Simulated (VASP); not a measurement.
# TiO2 (P4_2/mnm) in VASP: relaxation of cell and atoms with PBE

Aim: the relaxation of cell and atoms of TiO2 with PBE.

All numbers are computed with VASP 6.6.1; they aren't measurements. Logs are shortened: lines on timing, memory, paths and dates and some standing lists are left out, and cuts for length are marked.

## Step 1: The cell of the first run

It takes space group P4_2/mnm (No. 136, tetragonal). The conventional cell has a = 4.686 Å, b = 4.686 Å, c = 3.018 Å, α = 90.00°, β = 90.00°, γ = 90.00°. Ti (site symmetry mmm) has 6 O at 1.99 to 2.02 Å within 2.6 Å. O (site symmetry m2m) has 3 Ti at 1.99 to 2.02 Å and 1 O at 2.58 Å within 2.6 Å.

## Step 2: Relaxation of cell and atoms, PBE

INCAR reads:

```
SYSTEM = TiO2
PREC     = Accurate       ! precision mode
ENCUT    = 600            ! plane-wave cutoff, eV
EDIFF    = 1E-7           ! SCF threshold, eV
ISMEAR   = 0              ! smearing method
SIGMA    = 0.01           ! smearing width, eV
LREAL    = .FALSE.        ! projectors in reciprocal space
LASPH    = .TRUE.         ! aspherical terms in the spheres
NELM     = 120            ! most SCF steps
ALGO     = Normal         ! electronic algorithm
ISIF     = 3              ! what is computed and relaxed
LWAVE    = .FALSE.        ! write WAVECAR
LCHARG   = .FALSE.        ! write CHGCAR
GGA      = PE             ! functional
IBRION   = 2              ! ionic algorithm
NSW      = 40             ! ionic steps
EDIFFG   = -0.01          ! ionic threshold
GGA_COMPAT= .FALSE.      
NELMIN   = 4
```

KPOINTS reads:

```
regular mesh
0
G
  3 3 4
  0 0 0
```

POSCAR reads:

```
TiO2
1.0
    4.6858800000      0.0000000000      0.0000000000
    0.0000000000      4.6858800000      0.0000000000
    0.0000000000      0.0000000000      3.0181800000
Ti O
2 4
Direct
    0.0000000000      0.0000000000      0.0000000000
    0.5000000000      0.5000000000      0.5000000000
    0.3050000000      0.3050000000      0.0000000000
    0.6950000000      0.6950000000      0.0000000000
    0.8050000000      0.1950000000      0.5000000000
    0.1950000000      0.8050000000      0.5000000000
```

Potentials or basis: VASP PAW PBE potentials, release 64 (Ti_sv, O).

Command:

```
$ cat potpaw_PBE.64/Ti_sv/POTCAR potpaw_PBE.64/O/POTCAR > POTCAR
$ mpirun -np 1 vasp_std > vasp.out
```

OUTCAR:

```text
SYSTEM = TiO2
   PREC = Accurate
   ENCUT = 600
   EDIFF = 1E-7
   ISMEAR = 0
   LREAL = .FALSE.
   LASPH = .TRUE.
   NELM = 120
   ISIF = 3
   GGA = PE
   IBRION = 2
   NSW = 40
   EDIFFG = -0.01
   NELMIN = 4

 ion  position               nearest neighbor table
   1  0.000  0.000  0.000-   5 1.99   6 1.99   5 1.99   6 1.99   3 2.02   4 2.02
   2  0.500  0.500  0.500-   3 1.99   4 1.99   3 1.99   4 1.99   5 2.02   6 2.02
   3  0.305  0.305  0.000-   2 1.99   2 1.99   1 2.02
   4  0.695  0.695  0.000-   2 1.99   2 1.99   1 2.02
   5  0.805  0.195  0.500-   1 1.99   1 1.99   2 2.02
   6  0.195  0.805  0.500-   1 1.99   1 1.99   2 2.02

  LATTYP: Found a simple tetragonal cell.
 ALAT       =     4.6858800000
 C/A-ratio  =     0.6441010013

  Lattice vectors:

 A1 = (   4.6858800000,   0.0000000000,   0.0000000000)
 A2 = (   0.0000000000,   4.6858800000,   0.0000000000)
 A3 = (   0.0000000000,   0.0000000000,   3.0181800000)

Analysis of symmetry for initial positions (statically):
=====================================================================
 Subroutine PRICEL returns:
 Original cell was already a primitive cell.

 Routine SETGRP: Setting up the symmetry group for a
 simple tetragonal supercell.

 Subroutine GETGRP returns: Found 16 space group operations
 (whereof  8 operations were pure point group operations)
 out of a pool of 16 trial point group operations.

The static configuration has the point symmetry D_2h.
 The point group associated with its full space group is D_4h.

Analysis of symmetry for dynamics (positions and initial velocities):
=====================================================================
 Subroutine PRICEL returns:
 Original cell was already a primitive cell.

 Routine SETGRP: Setting up the symmetry group for a
 simple tetragonal supercell.

 Subroutine GETGRP returns: Found 16 space group operations
 (whereof  8 operations were pure point group operations)
 out of a pool of 16 trial point group operations.

The dynamic configuration has the point symmetry D_2h.
 The point group associated with its full space group is D_4h.

 Subroutine INISYM returns: Found 16 space group operations
 (whereof  8 operations are pure point group operations),
 and found     1 'primitive' translations

----------------------------------------------------------------------------------------

                                     Primitive cell

  volume of cell :      66.2716

  direct lattice vectors                    reciprocal lattice vectors
     4.685880000  0.000000000  0.000000000     0.213407087  0.000000000  0.000000000
     0.000000000  4.685880000  0.000000000     0.000000000  0.213407087  0.000000000
     0.000000000  0.000000000  3.018180000     0.000000000  0.000000000  0.331325501

  length of vectors
     4.685880000  4.685880000  3.018180000     0.213407087  0.213407087  0.331325501

  position of ions in fractional coordinates (direct lattice)
     0.000000000  0.000000000  0.000000000
     0.500000000  0.500000000  0.500000000
     0.305000000  0.305000000  0.000000000
     0.695000000  0.695000000  0.000000000
     0.805000000  0.195000000  0.500000000
     0.195000000  0.805000000  0.500000000

  ion indices of the primitive-cell ions
   primitive index   ion index
                 1           1
                 2           2
                 3           3
                 4           4
                 5           5
                 6           6

----------------------------------------------------------------------------------------

 KPOINTS: regular mesh

Automatic generation of k-mesh.
 Grid dimensions read from file:
 generate k-points for:    3    3    4

 Generating k-lattice:

  Cartesian coordinates                     Fractional coordinates (reciprocal lattice)
     0.071135696  0.000000000  0.000000000     0.333333333  0.000000000  0.000000000
     0.000000000  0.071135696  0.000000000     0.000000000  0.333333333  0.000000000
     0.000000000  0.000000000  0.082831375     0.000000000  0.000000000  0.250000000

  Length of vectors
     0.071135696  0.071135696  0.082831375

  Shift w.r.t. Gamma in fractional coordinates (k-lattice)
     0.000000000  0.000000000  0.000000000

 Subroutine IBZKPT returns following result:
 ===========================================

 Found      9 irreducible k-points:

 Following reciprocal coordinates:
            Coordinates               Weight
  0.000000  0.000000  0.000000      1.000000
  0.333333  0.000000  0.000000      4.000000
  0.333333  0.333333  0.000000      4.000000
  0.000000  0.000000  0.250000      2.000000
  0.333333  0.000000  0.250000      8.000000
  0.333333  0.333333  0.250000      8.000000
  0.000000  0.000000  0.500000      1.000000
  0.333333  0.000000  0.500000      4.000000
  0.333333  0.333333  0.500000      4.000000
   k-points           NKPTS =      9   k-points in BZ     NKDIM =      9   number of bands    NBANDS=     28
   number of dos      NEDOS =    301   number of ions     NIONS =      6
   total plane-waves  NPLWV =  38400
   dimension x,y,z NGX =    40 NGY =   40 NGZ =   24
   dimension x,y,z NGXF=    80 NGYF=   80 NGZF=   48
   ions per type =               2   4
   NGX,Y,Z   is equivalent  to a cutoff of  14.19, 14.19, 13.22 a.u.
   NGXF,Y,Z  is equivalent  to a cutoff of  28.38, 28.38, 26.44 a.u.
 SYSTEM =  TiO2
   PREC   = accura    normal or accurate (medium, high low for compatibility)
   ISTART =      0    job   : 0-new  1-cont  2-samecut
   ICHARG =      2    charge: 1-file 2-atom 10-const
   ISPIN  =      1    spin polarized calculation?
   LNONCOLLINEAR =      F non collinear calculations
   LSORBIT =      F    spin-orbit coupling
   LASPH  =      T    aspherical Exc in radial PAW
   ENCUT  =  600.0 eV  44.10 Ry    6.64 a.u.   9.36  9.36  6.03*2*pi/ulx,y,z
   NELM   =    120;   NELMIN=  4; NELMDL= -5     # of ELM steps
   EDIFF  = 0.1E-06   stopping-criterion for ELM
   LREAL  =      F    real-space projection
   EDIFFG = -.1E-01   stopping-criterion for IOM
   NSW    =     40    number of steps for IOM
   IBRION =      2    ionic relax: 0-MD 1-quasi-New 2-CG
   NFREE  =      1    steps in history (QN), initial steepest desc. (CG)
   ISIF   =      3    stress and relaxation
   ISYM   =      2    0-nonsym 1-usesym 2-fastsym
   POTIM  = 0.5000    time-step for ionic-motion
   TEBEG  =    0.0;   TEEND  =   0.0 temperature during run
   PSTRESS=    0.0 pullay stress
   NELECT =      48.0000    total number of electrons
   NUPDOWN=      -1.0000    fix difference up-down
   EMIN   =  10.00;   EMAX   =-10.00  energy-range for DOS
   EFERMI =   0.00;   METHOD = LEGACY
   ISMEAR =     0;   SIGMA  =   0.01  broadening in eV -4-tet -1-fermi 0-gaus
   EFERMI_NEDOS =   21; number of points for ismear=-14 and -15
   IALGO  =     38    algorithm
   IMIX   =      4    mixing-type and parameters
     AMIX     =   0.40;   BMIX     =  1.00
     AMIX_MAG =   1.60;   BMIX_MAG =  1.00
  volume/ion in A,a.u.               =      11.05        74.54
  Fermi-wavevector in a.u.,A,eV,Ry     =   1.470210  2.778294 29.409237  2.161518
  Thomas-Fermi vector in A             =   2.585494
   LORBIT       =      0    0 simple, 1 ext, 2 COOP (PROOUT), +10 PAW based schemes
   GGA     = PE    functional components
   LHFCALC =     F    Hartree Fock is set to
   AEXX    =    0.0000 exact exchange contribution
   IVDW    =     0    specifies the selected vdW correction
   LEPSILON=     F    determine dielectric tensor
   LRPA    =     F    only Hartree local field effects (RPA)
 conjugate gradient relaxation of ions
 non-spin polarized calculation
 Gauss-broadening in eV      SIGMA  =   0.01
  energy-cutoff  :      600.00
  volume of cell :       66.27
 maximum number of plane-waves:      2232
 NGX is ok and might be reduce to    40

--------------------------------------- Ionic step        1  -------------------------------------------

 number of electron      47.9999992 magnetization

 Free energy of the ion-electron system (eV)
  ---------------------------------------------------
  ext. energy  EPLUGINS =         0.00000000
  ---------------------------------------------------
  free energy    TOTEN  =       -53.61839298 eV

  energy without entropy =      -53.61839298  energy(sigma->0) =      -53.61839298

------------------------ aborting loop because EDIFF is reached ----------------------------------------

  FORCE on cell =-STRESS in cart. coord.  units (eV):
  Direction    XX          YY          ZZ          XY          YZ          ZX
  --------------------------------------------------------------------------------------
  -------------------------------------------------------------------------------------
  Total       -2.6394087     -2.6394087     -4.1059792      0.0000000      0.0000000      0.0000000
  in kB      -63.8101505    -63.8101505    -99.2658487      0.0000000      0.0000000      0.0000000
  external PRESSURE =     -75.6287166 kB  Pullay stress =       0.0000000 kB
[... 185 lines left out ...]
  energy  without entropy=      -53.6774358050  energy(sigma->0) =      -53.67743581

--------------------------------------- Ionic step        6  -------------------------------------------

 number of electron      47.9999981 magnetization

 Free energy of the ion-electron system (eV)
  ---------------------------------------------------
  ext. energy  EPLUGINS =         0.00000000
  ---------------------------------------------------
  free energy    TOTEN  =       -53.67745793 eV

  energy without entropy =      -53.67745793  energy(sigma->0) =      -53.67745793

 E-fermi :   4.6583     XC(G=0): -11.2808

 val. band max:        4.5808172148   @ k =   0.0000   0.0000   0.0000
 cond. band min:       6.3963137763   @ k =   0.0000   0.0000   0.0000
 fundamental gap:      1.8154965615
 Fermi energy:         4.6582501633

 k-point     1 :       0.0000    0.0000    0.0000
  band No.  band energies     occupation
      1     -52.4037      2.00000
      2     -52.3889      2.00000
      3     -28.6901      2.00000
      4     -28.6901      2.00000
      5     -28.5398      2.00000
      6     -28.5398      2.00000
[... 301 lines left out ...]
  FREE ENERGIE OF THE ION-ELECTRON SYSTEM (eV)
  ---------------------------------------------------
  free  energy   TOTEN  =       -53.6774579305 eV

  energy  without entropy=      -53.6774579305  energy(sigma->0) =      -53.67745793

 reached required accuracy - stopping structural energy minimisation
```

Run time: 1.9 min. Hardware: 1 thread of Intel Xeon (Emerald Rapids), shared host; peak memory 0.2 GiB.

Results:

| Quantity | Value |
| --- | --- |
| Free energy | -53.6775 eV |
| Relaxed volume | 10.66 Å³/atom |
| Relaxed cell | a = 4.641 Å, b = 4.641 Å, c = 2.970 Å, α = 90.00°, β = 90.00°, γ = 90.00° |
| Space group after relaxing (to 0.1 Å) | P4_2/mnm (No. 136) |
| Energy gained by relaxing | 9.8 meV/atom |
| Ionic steps | 6 |
| Pressure after relaxing | 0.1 GPa |
| Largest force after relaxing | 0.003 eV/Å |
| Band gap on the k mesh | 1.82 eV |

Forces in eV/Å, atoms in the order of the input:
```
Ti   0.000  0.000  0.000
Ti   0.000  0.000  0.000
O   -0.002 -0.002  0.000
O    0.002  0.002  0.000
O   -0.002  0.002  0.000
O    0.002 -0.002  0.000
```

Stress tensor (GPa, compression positive):
```
0.05 0.00 0.00
0.00 0.05 0.00
0.00 0.00 0.13
```

Step by step:
```tsv
step	energy change (eV)	largest force (eV/Å)	pressure (GPa)	volume (Å³)
1	0.0000	0.1523	-7.56	66.27
2	0.0350	0.4025	10.95	61.39
3	-0.0586	0.0628	-0.10	64.05
4	-0.0586	0.0677	0.06	64.00
5	-0.0590	0.0166	0.07	63.97
6	-0.0591	0.0032	0.07	63.96
```

Final structure:
```
CELL_PARAMETERS angstrom
4.64092 0.00000 0.00000
0.00000 4.64092 0.00000
0.00000 0.00000 2.96961
ATOMIC_POSITIONS crystal
Ti 0.00000 0.00000 0.00000
Ti 0.50000 0.50000 0.50000
O 0.30495 0.30495 0.00000
O 0.69505 0.69505 0.00000
O 0.80495 0.19505 0.50000
O 0.19505 0.80495 0.50000
```

Caveat: the k points lie up to 0.53 Å⁻¹ apart in the final cell. A k mesh can miss the band edges.
